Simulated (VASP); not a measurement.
# FeO (Fm-3m) in VASP: a series of runs

Runs on FeO. Level: PBE+U. Tasks: single point.

All numbers are computed with VASP 6.6.1; they aren't measurements. Logs are shortened: lines on timing, memory, paths and dates and some standing lists are left out, and cuts for length are marked.

### 1 The cell of the first run

Symmetry: Fm-3m, No. 225, cubic system. The conventional cell has a = 4.332 Å, b = 4.332 Å, c = 4.332 Å, α = 90.00°, β = 90.00°, γ = 90.00°. Fe (site symmetry m-3m) has 6 O at 2.17 Å within 2.9 Å. O (site symmetry m-3m) has 6 Fe at 2.17 Å within 2.9 Å.

### 2 Single point, PBE+U, collinear spin, ferromagnetic start

Input file INCAR:

```
PREC = Accurate ; ENCUT = 600
EDIFF = 1E-6 ; ISMEAR = -1
SIGMA = 0.05 ; LREAL = F
LASPH = T ; NELM = 200
ALGO = Normal ; ISIF = 2
LWAVE = F ; LCHARG = F
ISPIN = 2 ; MAGMOM = 0.76 0
LORBIT = 11 ; NUPDOWN = 0.76
LMAXMIX = 4 ; LDAU = T
LDAUTYPE = 2 ; LDAUL = 2 -1
LDAUU = 5.3 0 ; LDAUJ = 0 0
LDAUPRINT = 1 ; GGA = PE
NBANDS = 18 ; GGA_COMPAT = F
```

Input file KPOINTS:

```
Automatic mesh
0
Gamma
  9 9 9
```

Input file POSCAR:

```
FeO
1.0
    0.0000000000      2.1660000000      2.1660000000
    2.1660000000      0.0000000000      2.1660000000
    2.1660000000      2.1660000000      0.0000000000
Fe O
1 1
Direct
    0.0000000000      0.0000000000      0.0000000000
    0.5000000000      0.5000000000      0.5000000000
```

Potentials or basis: VASP PAW PBE potentials, release 64 (Fe, O).

The run is started by

```bash
$ cat potpaw_PBE.64/Fe/POTCAR potpaw_PBE.64/O/POTCAR > POTCAR
$ mpirun -np 1 vasp_std > vasp.out
```

OUTCAR:

```text
PREC = Accurate
   ENCUT = 600
   EDIFF = 1E-6
   ISMEAR = -1
   LREAL = F
   LASPH = T
   NELM = 200
   ISIF = 2
   ISPIN = 2
   LORBIT = 11
   NUPDOWN = 0.76
   GGA = PE

 ion  position               nearest neighbor table
   1  0.000  0.000  0.000-   2 2.17   2 2.17   2 2.17   2 2.17   2 2.17   2 2.17
   2  0.500  0.500  0.500-   1 2.17   1 2.17   1 2.17   1 2.17   1 2.17   1 2.17

  LATTYP: Found a face centered cubic cell.
 ALAT       =     4.3320000000

  Lattice vectors:

 A1 = (   0.0000000000,   2.1660000000,   2.1660000000)
 A2 = (   2.1660000000,   0.0000000000,   2.1660000000)
 A3 = (   2.1660000000,   2.1660000000,   0.0000000000)

Analysis of symmetry for initial positions (statically):
=====================================================================
 Subroutine PRICEL returns:
 Original cell was already a primitive cell.

 Routine SETGRP: Setting up the symmetry group for a
 face centered cubic supercell.

 Subroutine GETGRP returns: Found 48 space group operations
 (whereof 48 operations were pure point group operations)
 out of a pool of 48 trial point group operations.

The static configuration has the point symmetry O_h .

Analysis of symmetry for dynamics (positions and initial velocities):
=====================================================================
 Subroutine PRICEL returns:
 Original cell was already a primitive cell.

 Routine SETGRP: Setting up the symmetry group for a
 face centered cubic supercell.

 Subroutine GETGRP returns: Found 48 space group operations
 (whereof 48 operations were pure point group operations)
 out of a pool of 48 trial point group operations.

The dynamic configuration has the point symmetry O_h .

Analysis of structural, dynamic, and magnetic symmetry:
=====================================================================
[... 174 lines left out ...]
  o =  0.0985  v =  0.0000  0.0000  0.0000  0.0000  0.0000  0.0000  0.0000 -0.9994 -0.0000  0.0343      0.0000  0.0000  0.0000  0.0000  0.0000  0.0000  0.0000  0.0000  0.0000  0.0000
  o =  0.3373  v =  0.0000 -0.0000 -0.0028 -0.0000  1.0000  0.0000  0.0000  0.0000  0.0000  0.0000      0.0000  0.0000  0.0000  0.0000  0.0000  0.0000  0.0000  0.0000  0.0000  0.0000
  o =  0.3373  v =  0.0000 -0.0000 -1.0000  0.0000 -0.0028  0.0000  0.0000  0.0000  0.0000  0.0000      0.0000  0.0000  0.0000  0.0000  0.0000  0.0000  0.0000  0.0000  0.0000  0.0000
  o =  0.8490  v =  0.0000  0.0000  0.0000  0.0000  0.0000  0.0000 -0.6955 -0.0000  0.7185  0.0000      0.0000  0.0000  0.0000  0.0000  0.0000  0.0000  0.0000  0.0000  0.0000  0.0000
  o =  0.8490  v =  0.0000  0.0000  0.0000  0.0000  0.0000  0.0000 -0.7185  0.0000 -0.6955 -0.0000      0.0000  0.0000  0.0000  0.0000  0.0000  0.0000  0.0000  0.0000  0.0000  0.0000
  o =  0.8490  v =  0.0000  0.0000  0.0000  0.0000  0.0000  1.0000  0.0000  0.0000  0.0000  0.0000      0.0000  0.0000  0.0000  0.0000  0.0000  0.0000  0.0000  0.0000  0.0000  0.0000
  o =  0.9667  v =  0.0000 -0.1314 -0.0000 -0.9913 -0.0000  0.0000  0.0000  0.0000  0.0000  0.0000      0.0000  0.0000  0.0000  0.0000  0.0000  0.0000  0.0000  0.0000  0.0000  0.0000
  o =  0.9667  v =  1.0000  0.0000  0.0000  0.0000  0.0000  0.0000  0.0000  0.0000  0.0000  0.0000      0.0000  0.0000  0.0000  0.0000  0.0000  0.0000  0.0000  0.0000  0.0000  0.0000
  o =  0.9667  v =  0.0000 -0.9913  0.0000  0.1314 -0.0000  0.0000  0.0000  0.0000  0.0000  0.0000      0.0000  0.0000  0.0000  0.0000  0.0000  0.0000  0.0000  0.0000  0.0000  0.0000

 number of electron      14.0000001 magnetization       0.7600001

 Free energy of the ion-electron system (eV)
  ---------------------------------------------------
  ext. energy  EPLUGINS =         0.00000000
  ---------------------------------------------------
  free energy    TOTEN  =       -10.21946030 eV

  energy without entropy =      -10.17680313  energy(sigma->0) =      -10.19813171

 E-fermi :   3.8379     XC(G=0): -12.0715

 val. band max:        5.5411197731   @ k =  -0.3333   0.4444   0.2222
 cond. band min:       3.8385721122   @ k =  -0.2222   0.3333   0.1111
 fundamental gap:     -1.7025476608
 Fermi energy:         5.5507371117

 spin component 1

 k-point     1 :       0.0000    0.0000    0.0000
  band No.  band energies     occupation
      1     -14.7021      1.00000
      2       1.3584      1.00000
      3       1.3587      1.00000
      4       1.3588      1.00000
      5       2.1089      1.00000
      6       2.1089      1.00000
[... 1001 lines left out ...]
     17      35.3077      0.00000
     18      35.3077      0.00000

 [... further k-points ...]

------------------------ aborting loop because EDIFF is reached ----------------------------------------

  FORCE on cell =-STRESS in cart. coord.  units (eV):
  Direction    XX          YY          ZZ          XY          YZ          ZX
  --------------------------------------------------------------------------------------
  -------------------------------------------------------------------------------------
  Total       -2.5978933     -2.5978933     -2.5978933      0.0000000      0.0000000      0.0000000
  in kB     -204.7983893   -204.7983893   -204.7983893      0.0000000      0.0000000      0.0000000
  external PRESSURE =    -204.7983893 kB  Pullay stress =       0.0000000 kB

 VOLUME and BASIS-vectors are now :
 -----------------------------------------------------------------------------
  energy-cutoff  :      600.00
  volume of cell :       20.32
      direct lattice vectors                 reciprocal lattice vectors
     0.000000000  2.166000000  2.166000000    -0.230840259  0.230840259  0.230840259
     2.166000000  0.000000000  2.166000000     0.230840259 -0.230840259  0.230840259
     2.166000000  2.166000000  0.000000000     0.230840259  0.230840259 -0.230840259

 POSITION                                       TOTAL-FORCE (eV/Angst)
 -----------------------------------------------------------------------------------
      0.00000      0.00000      0.00000         0.000000      0.000000      0.000000
      2.16600      2.16600      2.16600        -0.000000     -0.000000     -0.000000
 -----------------------------------------------------------------------------------
    total drift:                                0.000000     -0.000000     -0.000000

  FREE ENERGIE OF THE ION-ELECTRON SYSTEM (eV)
  ---------------------------------------------------
  free  energy   TOTEN  =       -10.2194602983 eV

  energy  without entropy=      -10.1768031281  energy(sigma->0) =      -10.19813171

 total charge

# of ion       s       p       d       tot
------------------------------------------
    1        0.259   0.316   6.294   6.870
    2        1.542   3.413   0.000   4.955
--------------------------------------------------
tot          1.802   3.729   6.294  11.825

 magnetization (x)

# of ion       s       p       d       tot
------------------------------------------
    1        0.010   0.003   0.829   0.842
    2       -0.000  -0.071   0.000  -0.071
--------------------------------------------------
tot          0.010  -0.068   0.829   0.771
```

stdout:

```text
POSCAR found type information on POSCAR FeO
 POSCAR found :  2 types and       2 ions
 scaLAPACK will be used
 LDA part: xc-table for (Slater+PW92), standard interpolation
 POSCAR, INCAR and KPOINTS ok, starting setup
 FFT: planning ... GRIDC
 FFT: planning ... GRID_SOFT
 FFT: planning ... GRID
 WAVECAR not read
 entering main loop
```

Wall time 39 s (1 thread of Intel Xeon (Emerald Rapids), shared host); peak memory 0.16 GiB.

What came out:

```yaml
Free_energy: -10.2195 eV
Pressure: -20.5 GPa
Net_moment: 0.76 μB per cell
Site_moments: Fe +0.84; O -0.07 μB
Valence_electrons_inside_the_program's_atomic_spheres: Fe 6.87; O 4.96
```

Eigenvalues of the final occupation matrices:
```tsv
site	spin	trace	eigenvalues
site 1 d	1	3.57	0.34 0.34 0.97 0.97 0.97
site 1 d	2	2.74	0.10 0.10 0.85 0.85 0.85
```

Caveat: the cell stands under tension; the total moment is fixed, so each spin has its own Fermi level and the state may be an excited one; a cell with one magnetic atom can't hold antiferromagnetic order, which such compounds often take. The state reached can hang on the start; a lower one may exist.

### 3 Single point, PBE+U, collinear spin, zero start

INCAR: that of step 2 with these lines changed.

```diff
@@ -6,4 +6,4 @@
 LWAVE = F ; LCHARG = F
-ISPIN = 2 ; MAGMOM = 0.76 0
-LORBIT = 11 ; NUPDOWN = 0.76
+ISPIN = 2 ; MAGMOM = 0 0
+LORBIT = 11 ; NUPDOWN = 0.0
 LMAXMIX = 4 ; LDAU = T
```

KPOINTS is that of step 2.

POSCAR is that of step 2.

Potentials or basis: VASP PAW PBE potentials, release 64 (Fe, O).

The run is started by

```bash
$ cat potpaw_PBE.64/Fe/POTCAR potpaw_PBE.64/O/POTCAR > POTCAR
$ mpirun -np 1 vasp_std > vasp.out
```

It took 36 s on 1 thread of Intel Xeon 8481C, shared host; peak memory 0.16 GiB.

The run converged. Its results:

| Quantity | Value |
| --- | --- |
| Free energy | -11.2042 eV |
| Pressure | -18.5 GPa |
| Net moment | 0.00 μB per cell |
| Valence electrons inside the program's atomic spheres | Fe 6.85; O 4.98 |

Eigenvalues of the final occupation matrices:
| site | spin | trace | eigenvalues |
| --- | --- | --- | --- |
| site 1 d | 1 | 3.14 | 0.12 0.12 0.97 0.97 0.97 |
| site 1 d | 2 | 3.14 | 0.12 0.12 0.97 0.97 0.97 |

Caveat: the cell stands under tension; the total moment is fixed, so each spin has its own Fermi level.

### 4 Single point, PBE+U, collinear spin, ferromagnetic start

Input file INCAR:

```
  PREC = Accurate
  ENCUT = 600
  EDIFF = 1E-6
  ISMEAR = -1
  SIGMA = 0.05
  LREAL = F
  LASPH = T
  NELM = 200
  ALGO = Normal
  ISIF = 2
  LWAVE = F
  LCHARG = F
  ISPIN = 2
  MAGMOM = 3.05 0
  LORBIT = 11
  NUPDOWN = 3.05
  LMAXMIX = 4
  LDAU = T
  LDAUTYPE = 2
  LDAUL = 2 -1
  LDAUU = 5.3 0
  LDAUJ = 0 0
  LDAUPRINT = 1
  GGA = PE
  NBANDS = 18
  GGA_COMPAT = F
```

Input file KPOINTS:

```
regular mesh
0
Gamma
  9 9 9
```

POSCAR is that of step 3.

The run is started by

```bash
$ cat potpaw_PBE.64/Fe/POTCAR potpaw_PBE.64/O/POTCAR > POTCAR
$ mpirun -np 1 vasp_std > vasp.out
```

Wall time 19 s (1 thread of Intel Xeon 8481C, shared host); peak memory 0.16 GiB.

It converged, with:

```
Free energy                                           : -11.2389 eV
Pressure                                              : -8.8 GPa
Net moment                                            : 3.05 μB per cell
Site moments                                          : Fe +3.25; O -0.12 μB
Valence electrons inside the program's atomic spheres : Fe 6.83; O 4.95
```

Eigenvalues of the final occupation matrices:
```tsv
site	spin	trace	eigenvalues
site 1 d	1	4.73	0.91 0.91 0.97 0.97 0.97
site 1 d	2	1.52	0.08 0.08 0.45 0.45 0.45
```

Caveat: the cell stands under tension; the total moment is fixed, so each spin has its own Fermi level and the state may be an excited one; a cell with one magnetic atom can't hold antiferromagnetic order, which such compounds often take. The state reached can hang on the start; a lower one may exist.

### 5 Single point, PBE+U, collinear spin, ferromagnetic start

Input file INCAR:

```
ALGO = Normal ; EDIFF = 1E-6
ENCUT = 600 ; GGA = PE
GGA_COMPAT = False ; ISIF = 2
ISMEAR = -1 ; ISPIN = 2
LASPH = True ; LCHARG = False
LDAU = True ; LDAUJ = 0 0
LDAUL = 2 -1 ; LDAUPRINT = 1
LDAUTYPE = 2 ; LDAUU = 5.3 0
LMAXMIX = 4 ; LORBIT = 11
LREAL = False ; LWAVE = False
MAGMOM = 1.52 0 ; NBANDS = 18
NELM = 200 ; NUPDOWN = 1.52
PREC = Accurate ; SIGMA = 0.05
```

Input file KPOINTS:

```
k-points
0
Gamma
  9 9 9
```

POSCAR is that of step 4.

The run is started by

```bash
$ cat potpaw_PBE.64/Fe/POTCAR potpaw_PBE.64/O/POTCAR > POTCAR
$ mpirun -np 1 vasp_std > vasp.out
```

It took 47 s on 1 thread of Intel Xeon 8481C, shared host; peak memory 0.16 GiB.

Results (log left out):

```yaml
Free_energy: -9.9765 eV
Pressure: -18.7 GPa
Net_moment: 1.52 μB per cell
Site_moments: Fe +1.76; O -0.19 μB
Valence_electrons_inside_the_program's_atomic_spheres: Fe 6.89; O 4.94
```

Eigenvalues of the final occupation matrices:
```tsv
site	spin	trace	eigenvalues
site 1 d	1	4.04	0.57 0.57 0.97 0.97 0.97
site 1 d	2	2.30	0.08 0.08 0.71 0.71 0.71
```

Caveat: the cell stands under tension; the total moment is fixed, so each spin has its own Fermi level and the state may be an excited one; a cell with one magnetic atom can't hold antiferromagnetic order, which such compounds often take.

### 6 The runs side by side

| spin | fixed moment (μB) | pressure (GPa) | moment (μB) |
| --- | --- | --- | --- |
| collinear, ferromagnetic start | 0.76 | -20.5 | 0.76 |
| collinear, zero start | 0.0 | -18.5 | 0.00 |
| collinear, ferromagnetic start | 3.05 | -8.8 | 3.05 |
| collinear, ferromagnetic start | 1.52 | -18.7 | 1.52 |

Alike in all rows: task single point; level PBE+U; potentials or basis VASP PAW PBE potentials, release 64 (Fe, O); Fe d U = 5.3 eV; cell as given; k mesh 9 × 9 × 9; cutoff (eV) 600; smearing fermi-dirac 0.05 eV.

Caveats: the cell stands under tension; the total moment is fixed, so each spin has its own Fermi level and the state may be an excited one (at least some runs); a cell with one magnetic atom can't hold antiferromagnetic order, which such compounds often take (at least some runs); the total moment is fixed, so each spin has its own Fermi level (at least some runs).

Total energies depend on the potentials used, so only differences within one code and one set of settings carry meaning.
